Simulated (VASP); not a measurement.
# CsBr in VASP: a series of runs

CsBr is run at these levels: PBEsol; tasks: single point.

Everything below comes from runs of VASP 6.6.1. Logs are shortened: lines on timing, memory, paths and dates and some standing lists are left out, and cuts for length are marked.

### 1 The cell of the first run

Symmetry: R-3m, No. 166, trigonal system. The conventional cell has a = 5.982 Å, b = 5.982 Å, c = 7.381 Å, α = 90.00°, β = 90.00°, γ = 120.00°. Cs (site symmetry -3m) has 8 Br at 3.67 to 3.69 Å and 6 Cs at 4.24 Å within 4.8 Å. Br (site symmetry -3m) has 8 Cs at 3.67 to 3.69 Å and 6 Br at 4.24 Å within 4.8 Å.

### 2 Single point, PBEsol, non-collinear spin, zero start, spin-orbit coupling (equal xy, yz and zx engineering shears of +0.5 %)

Input file INCAR:

```
PREC = Accurate
ENCUT = 500
EDIFF = 1E-6
ISMEAR = 0
SIGMA = 0.01
LREAL = F
LASPH = T
NELM = 200
ALGO = Normal
ISIF = 2
LWAVE = F
LCHARG = F
MAGMOM = 0 0 0 0 0 0
LORBIT = 11
LSORBIT = T
GGA_COMPAT = F
LORBMOM = T
GGA = PS
NBANDS = 28
```

Input file KPOINTS:

```
regular mesh
0
Gamma
  6 6 6
```

Input file POSCAR:

```
CsBr
1.0
    4.2401720674      0.0106004302      0.0106004302
    0.0106004302      4.2401720674      0.0106004302
    0.0106004302      0.0106004302      4.2401720674
Cs Br
1 1
Direct
    0.0000000000      0.0000000000      0.0000000000
    0.5000000000      0.5000000000      0.5000000000
```

Potentials or basis: VASP PAW PBE potentials, release 64 (Cs_sv, Br).

Started as:

```sh
cat potpaw_PBE.64/Cs_sv/POTCAR potpaw_PBE.64/Br/POTCAR > POTCAR
mpirun -np 1 vasp_ncl > vasp.out
```

OUTCAR:

```text
PREC = Accurate
   ENCUT = 500
   EDIFF = 1E-6
   ISMEAR = 0
   LREAL = F
   LASPH = T
   NELM = 200
   ISIF = 2
   LORBIT = 11
   LSORBIT = T
   GGA = PS

 ion  position               nearest neighbor table
   1  0.000  0.000  0.000-
   2  0.500  0.500  0.500-

  LATTYP: Found a trigonal (rhomboedric) cell.
 ALAT       =     4.2401985684
 COS(alpha) =     0.0050061874

  Lattice vectors:

 A1 = (   4.2401720674,   0.0106004302,   0.0106004302)
 A2 = (   0.0106004302,   4.2401720674,   0.0106004302)
 A3 = (   0.0106004302,   0.0106004302,   4.2401720674)

Analysis of symmetry for initial positions (statically):
=====================================================================
 Subroutine PRICEL returns:
 Original cell was already a primitive cell.

 Routine SETGRP: Setting up the symmetry group for a
 trigonal (rhombohedral) supercell.

 Subroutine GETGRP returns: Found 12 space group operations
 (whereof 12 operations were pure point group operations)
 out of a pool of 12 trial point group operations.

The static configuration has the point symmetry D_3d.

Analysis of symmetry for dynamics (positions and initial velocities):
=====================================================================
 Subroutine PRICEL returns:
 Original cell was already a primitive cell.

 Routine SETGRP: Setting up the symmetry group for a
 trigonal (rhombohedral) supercell.

 Subroutine GETGRP returns: Found 12 space group operations
 (whereof 12 operations were pure point group operations)
 out of a pool of 12 trial point group operations.

The dynamic configuration has the point symmetry D_3d.

Analysis of structural, dynamic, and magnetic symmetry:
=====================================================================
 Subroutine PRICEL returns:
 Original cell was already a primitive cell.

 Routine SETGRP: Setting up the symmetry group for a
 trigonal (rhombohedral) supercell.

 Subroutine GETGRP returns: Found 12 space group operations
 (whereof 12 operations were pure point group operations)
 out of a pool of 12 trial point group operations.

The overall configuration has the point symmetry D_3d.

 Subroutine INISYM returns: Found 12 space group operations
 (whereof 12 operations are pure point group operations),
 and found     1 'primitive' translations

----------------------------------------------------------------------------------------

                                     Primitive cell

  volume of cell :      76.2329

  direct lattice vectors                    reciprocal lattice vectors
     4.240172067  0.010600430  0.010600430     0.235842426 -0.000588136 -0.000588136
     0.010600430  4.240172067  0.010600430    -0.000588136  0.235842426 -0.000588136
     0.010600430  0.010600430  4.240172067    -0.000588136 -0.000588136  0.235842426

  length of vectors
     4.240198568  4.240198568  4.240198568     0.235843893  0.235843893  0.235843893

  position of ions in fractional coordinates (direct lattice)
     0.000000000  0.000000000  0.000000000
     0.500000000  0.500000000  0.500000000

  ion indices of the primitive-cell ions
   primitive index   ion index
                 1           1
                 2           2

----------------------------------------------------------------------------------------

 KPOINTS: regular mesh

Automatic generation of k-mesh.
 Grid dimensions read from file:
 generate k-points for:    6    6    6

 Generating k-lattice:

  Cartesian coordinates                     Fractional coordinates (reciprocal lattice)
     0.039307071 -0.000098023 -0.000098023     0.166666667  0.000000000  0.000000000
    -0.000098023  0.039307071 -0.000098023     0.000000000  0.166666667  0.000000000
    -0.000098023 -0.000098023  0.039307071     0.000000000  0.000000000  0.166666667

  Length of vectors
     0.039307316  0.039307316  0.039307316

  Shift w.r.t. Gamma in fractional coordinates (k-lattice)
     0.000000000  0.000000000  0.000000000

 Subroutine IBZKPT returns following result:
 ===========================================

 Found     32 irreducible k-points:

 Following reciprocal coordinates:
            Coordinates               Weight
  0.000000  0.000000  0.000000      1.000000
  0.166667 -0.000000  0.000000      6.000000
  0.333333  0.000000  0.000000      6.000000
  0.500000  0.000000  0.000000      3.000000
  0.166667  0.166667  0.000000      6.000000
  0.333333  0.166667  0.000000     12.000000
[... 32 lines left out ...]
   LNONCOLLINEAR =      T non collinear calculations
   LSORBIT =      T    spin-orbit coupling
   LASPH  =      T    aspherical Exc in radial PAW
   ENCUT  =  500.0 eV  36.75 Ry    6.06 a.u.   7.73  7.73  7.73*2*pi/ulx,y,z
   NELM   =    200;   NELMIN=  2; NELMDL= -5     # of ELM steps
   EDIFF  = 0.1E-05   stopping-criterion for ELM
   LREAL  =      F    real-space projection
[... 7 lines left out ...]
   TEBEG  =    0.0;   TEEND  =   0.0 temperature during run
   PSTRESS=    0.0 pullay stress
   NELECT =      16.0000    total number of electrons
   NUPDOWN=      -1.0000    fix difference up-down
   EMIN   =  10.00;   EMAX   =-10.00  energy-range for DOS
   EFERMI =   0.00;   METHOD = LEGACY
   ISMEAR =     0;   SIGMA  =   0.01  broadening in eV -4-tet -1-fermi 0-gaus
   EFERMI_NEDOS =   21; number of points for ismear=-14 and -15
   IALGO  =     38    algorithm
   IMIX   =      4    mixing-type and parameters
     AMIX     =   0.40;   BMIX     =  1.00
     AMIX_MAG =   1.60;   BMIX_MAG =  1.00
  volume/ion in A,a.u.               =      38.12       257.22
  Fermi-wavevector in a.u.,A,eV,Ry     =   0.972898  1.838511 12.878334  0.946531
  Thomas-Fermi vector in A             =   2.103234
   LORBIT       =     11    0 simple, 1 ext, 2 COOP (PROOUT), +10 PAW based schemes
   GGA     = PS    functional components
   LHFCALC =     F    Hartree Fock is set to
   AEXX    =    0.0000 exact exchange contribution
   IVDW    =     0    specifies the selected vdW correction
   LEPSILON=     F    determine dielectric tensor
   LRPA    =     F    only Hartree local field effects (RPA)
 Gauss-broadening in eV      SIGMA  =   0.01
  energy-cutoff  :      500.00
  volume of cell :       76.23
 maximum number of plane-waves:      3904
   NGX = 15   NGY = 15   NGZ = 15

 number of electron      15.9999996 magnetization       0.0000000      0.0000000      0.0000000

 number of electron      15.9999996 magnetization      -0.0000000      0.0000000     -0.0000000

 number of electron      15.9999996 magnetization       0.0000000     -0.0000000      0.0000000

 Free energy of the ion-electron system (eV)
  ---------------------------------------------------
  ext. energy  EPLUGINS =         0.00000000
  ---------------------------------------------------
  free energy    TOTEN  =        -6.53724949 eV

  energy without entropy =       -6.53724949  energy(sigma->0) =       -6.53724949

 E-fermi :   0.0506     XC(G=0):  -8.4281

 val. band max:       -0.0516656881   @ k =   0.0000   0.0000   0.0000
 cond. band min:       4.1992381814   @ k =   0.0000   0.0000   0.0000
 fundamental gap:      4.2509038696
 Fermi energy:         0.0505746774

 k-point     1 :       0.0000    0.0000    0.0000
  band No.  band energies     occupation
      1     -19.9563      1.00000
      2     -19.9563      1.00000
      3     -12.6737      1.00000
      4     -12.6737      1.00000
      5      -7.5956      1.00000
      6      -7.5956      1.00000
[... 733 lines left out ...]
     27       9.9174      0.00000
     28       9.9174      0.00000

 [... further k-points ...]

------------------------ aborting loop because EDIFF is reached ----------------------------------------

  FORCE on cell =-STRESS in cart. coord.  units (eV):
  Direction    XX          YY          ZZ          XY          YZ          ZX
  --------------------------------------------------------------------------------------
  -------------------------------------------------------------------------------------
  Total        0.0347795      0.0347795      0.0347795     -0.0197882     -0.0197882     -0.0197882
  in kB        0.7309568      0.7309568      0.7309568     -0.4158856     -0.4158856     -0.4158856
  external PRESSURE =       0.7309568 kB  Pullay stress =       0.0000000 kB

 VOLUME and BASIS-vectors are now :
 -----------------------------------------------------------------------------
  energy-cutoff  :      500.00
  volume of cell :       76.23
      direct lattice vectors                 reciprocal lattice vectors
     4.240172067  0.010600430  0.010600430     0.235842426 -0.000588136 -0.000588136
     0.010600430  4.240172067  0.010600430    -0.000588136  0.235842426 -0.000588136
     0.010600430  0.010600430  4.240172067    -0.000588136 -0.000588136  0.235842426

 POSITION                                       TOTAL-FORCE (eV/Angst)
 -----------------------------------------------------------------------------------
      0.00000      0.00000      0.00000         0.000000     -0.000000      0.000000
      2.13069      2.13069      2.13069        -0.000000      0.000000      0.000000
 -----------------------------------------------------------------------------------
    total drift:                                0.000000     -0.000000     -0.000000

  FREE ENERGIE OF THE ION-ELECTRON SYSTEM (eV)
  ---------------------------------------------------
  free  energy   TOTEN  =        -6.5372494939 eV

  energy  without entropy=       -6.5372494939  energy(sigma->0) =       -6.53724949

 orbital moment (x)

 # of ion     p       d       tot
 ----------------------------------------
  1         0.000   0.000   0.000
  2        -0.000   0.000  -0.000
 ----------------------------------------
            0.000   0.000   0.000

 orbital moment (y)

 # of ion     p       d       tot
 ----------------------------------------
  1        -0.000   0.000  -0.000
  2         0.000  -0.000   0.000
 ----------------------------------------
            0.000  -0.000   0.000

 orbital moment (z)

 # of ion     p       d       tot
 ----------------------------------------
  1         0.000   0.000   0.000
  2         0.000  -0.000  -0.000
 ----------------------------------------
            0.000   0.000   0.000

 Spin-Orbit-Coupling matrix elements

 Ion:    1  E_soc:     -0.3287145
 l=   1
     0.0000000    -0.0547348    -0.0547348
    -0.0547348     0.0000000    -0.0547348
    -0.0547348    -0.0547348     0.0000000
 l=   2
     0.0000000    -0.0000171     0.0000000    -0.0000171    -0.0000339
    -0.0000171     0.0000000    -0.0000254    -0.0000171    -0.0000085
     0.0000000    -0.0000254     0.0000000    -0.0000254     0.0000000
    -0.0000171    -0.0000171    -0.0000254     0.0000000    -0.0000085
    -0.0000339    -0.0000085     0.0000000    -0.0000085     0.0000000
 l=   3
     0.0000000     0.0000000     0.0000000     0.0000000     0.0000000     0.0000000     0.0000000
     0.0000000     0.0000000     0.0000000     0.0000000     0.0000000     0.0000000     0.0000000
     0.0000000     0.0000000     0.0000000     0.0000000     0.0000000     0.0000000     0.0000000
     0.0000000     0.0000000     0.0000000     0.0000000     0.0000000     0.0000000     0.0000000
     0.0000000     0.0000000     0.0000000     0.0000000     0.0000000     0.0000000     0.0000000
     0.0000000     0.0000000     0.0000000     0.0000000     0.0000000     0.0000000     0.0000000
     0.0000000     0.0000000     0.0000000     0.0000000     0.0000000     0.0000000     0.0000000

 Ion:    2  E_soc:     -0.0532179
 l=   1
     0.0000000    -0.0088685    -0.0088685
    -0.0088685     0.0000000    -0.0088685
    -0.0088685    -0.0088685     0.0000000
 l=   2
     0.0000000    -0.0000004     0.0000000    -0.0000004    -0.0000007
    -0.0000004     0.0000000    -0.0000005    -0.0000004    -0.0000002
     0.0000000    -0.0000005     0.0000000    -0.0000005     0.0000000
    -0.0000004    -0.0000004    -0.0000005     0.0000000    -0.0000002
    -0.0000007    -0.0000002     0.0000000    -0.0000002     0.0000000
 l=   3
     0.0000000     0.0000000     0.0000000     0.0000000     0.0000000     0.0000000     0.0000000
     0.0000000     0.0000000     0.0000000     0.0000000     0.0000000     0.0000000     0.0000000
     0.0000000     0.0000000     0.0000000     0.0000000     0.0000000     0.0000000     0.0000000
     0.0000000     0.0000000     0.0000000     0.0000000     0.0000000     0.0000000     0.0000000
     0.0000000     0.0000000     0.0000000     0.0000000     0.0000000     0.0000000     0.0000000
     0.0000000     0.0000000     0.0000000     0.0000000     0.0000000     0.0000000     0.0000000
     0.0000000     0.0000000     0.0000000     0.0000000     0.0000000     0.0000000     0.0000000

 total charge

# of ion       s       p       d       tot
------------------------------------------
    1        1.847   4.687   0.035   6.569
    2        1.595   3.264   0.002   4.861
--------------------------------------------------
tot          3.442   7.951   0.037  11.430

 magnetization (x)

# of ion       s       p       d       tot
------------------------------------------
    1        0.000   0.000   0.000   0.000
    2        0.000   0.000   0.000   0.000
--------------------------------------------------
tot          0.000   0.000   0.000   0.000

 magnetization (y)

# of ion       s       p       d       tot
------------------------------------------
    1        0.000   0.000   0.000   0.000
    2        0.000   0.000   0.000   0.000
--------------------------------------------------
tot          0.000   0.000   0.000   0.000

 magnetization (z)

# of ion       s       p       d       tot
------------------------------------------
    1        0.000   0.000   0.000   0.000
    2        0.000   0.000   0.000   0.000
--------------------------------------------------
tot          0.000   0.000   0.000   0.000
```

Wall time 1.7 min (1 thread of Oxide Virtual Turin-like, shared host); peak memory 0.31 GiB.

What came out:

```
Free energy                                           : -6.5372 eV
Pressure                                              : 0.1 GPa
Net moment                                            : 0.00 μB per cell
Valence electrons inside the program's atomic spheres : Cs 6.57; Br 4.86
```

Moments on the atoms (μB; x, y, z):
```
Cs  0.00 0.00 0.00
Br  0.00 0.00 0.00
```

Caveat: the cell differs from its parent crystal (equal xy, yz and zx engineering shears of +0.5 %); the PAW data sets were made with another functional, which shifts forces and pressure a little.

### 3 Single point, PBEsol, non-collinear spin, zero start, spin-orbit coupling (0.01, 0.01] A)

Input file INCAR:

```
PREC = Accurate
ENCUT = 500
EDIFF = 1E-6
ISMEAR = 0
SIGMA = 0.01
LREAL = False
LASPH = True
NELM = 200
ALGO = Normal
ISIF = 2
LWAVE = False
LCHARG = False
MAGMOM = 0 0 0 0 0 0
LORBIT = 11
LSORBIT = True
GGA_COMPAT = False
LORBMOM = True
GGA = PS
NBANDS = 28
```

KPOINTS is that of step 2.

Input file POSCAR:

```
CsBr
1.0
    4.2401720674      0.0000000000      0.0000000000
    0.0000000000      4.2401720674      0.0000000000
    0.0000000000      0.0000000000      4.2401720674
Cs Br
1 1
Direct
    0.0023583949      0.0023583949      0.0023583949
    0.5000000000      0.5000000000      0.5000000000
```

Potentials or basis: VASP PAW PBE potentials, release 64 (Cs_sv, Br).

Started as:

```sh
cat potpaw_PBE.64/Cs_sv/POTCAR potpaw_PBE.64/Br/POTCAR > POTCAR
mpirun -np 1 vasp_ncl > vasp.out
```

Wall time 2.9 min (1 thread of Oxide Virtual Turin-like, shared host); peak memory 0.37 GiB.

The run converged. Its results:

```
Free energy                                           : -6.5373 eV
Pressure                                              : 0.1 GPa
Largest force                                         : 0.015 eV/Å
Net moment                                            : 0.00 μB per cell
Valence electrons inside the program's atomic spheres : Cs 6.57; Br 4.86
```

Forces in eV/Å, atoms in the order of the input:
```
Cs  -0.009 -0.009 -0.009
Br   0.009  0.009  0.009
```

Moments on the atoms (μB; x, y, z):
```
Cs  0.00 0.00 0.00
Br  0.00 0.00 0.00
```

Caveat: the cell differs from its parent crystal (0.01, 0.01] A); the PAW data sets were made with another functional, which shifts forces and pressure a little.
